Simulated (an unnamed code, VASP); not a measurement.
## TaO, level by level in two programs

```
Ta O
1.0
     3.06611    0.00000    0.00000
    -1.53306    2.65533    0.00000
     0.00000    0.00000    3.85502
Ta O
1 1
Direct
  0.00000 0.00000 0.50000
  0.00000 0.00000 0.00000
```

Single points on this cell with VASP 6.6.1 and the unnamed code. Each row is one pair of runs. Alike in all rows: spin: off; smearing: fermi-dirac, width 0.05 eV.

| level | k mesh | VASP's potentials, cutoff | unnamed code's potentials, cutoff | gap on the k mesh at the Fermi level (eV), VASP | gap on the k mesh at the Fermi level (eV), the unnamed code |
| --- | --- | --- | --- | --- | --- |
| B3LYP | 5 × 5 × 4 | VASP PAW PBE potentials, release 64 (Ta_sv_GW, O), 520 eV | unnamed-code PAW, 420 eV | none | none |
| PBE-based global hybrid | 6 × 6 × 4 | VASP PAW PBE potentials, release 64 (Ta_sv_GW, O), 520 eV | unnamed-code PAW, 420 eV | none | none |
| r2SCAN0 | 5 × 5 × 4 | VASP PAW PBE potentials, release 64 (Ta_pv, O), 580 eV | unnamed-code PAW, 500 eV | none | none |
| r2SCAN50 | 5 × 5 × 4 | VASP PAW PBE potentials, release 64 (Ta_pv, O), 580 eV | unnamed-code PAW, 500 eV | none | none |
| HF | 5 × 5 × 4 | VASP PAW PBE potentials, release 64 (Ta_pv, O), 520 eV | unnamed-code PAW, 420 eV | none | none |

VASP's potentials hold 17 valence electrons a cell and the unnamed code's 19 in some rows, so a difference there can come from the potentials and not from the codes.

A gap of «none» marks a metal or a gap that the smearing closes.

The k mesh is coarse, so the values compare programs but aren't converged. Neither program's run includes spin-orbit coupling.

Wall times: B3LYP single point in the unnamed code, 13 s on one NVIDIA H100 GPU, with 2 threads. The times give a sense of scale, and aren't a controlled comparison. The hosts were shared, and the unnamed code was a development build.
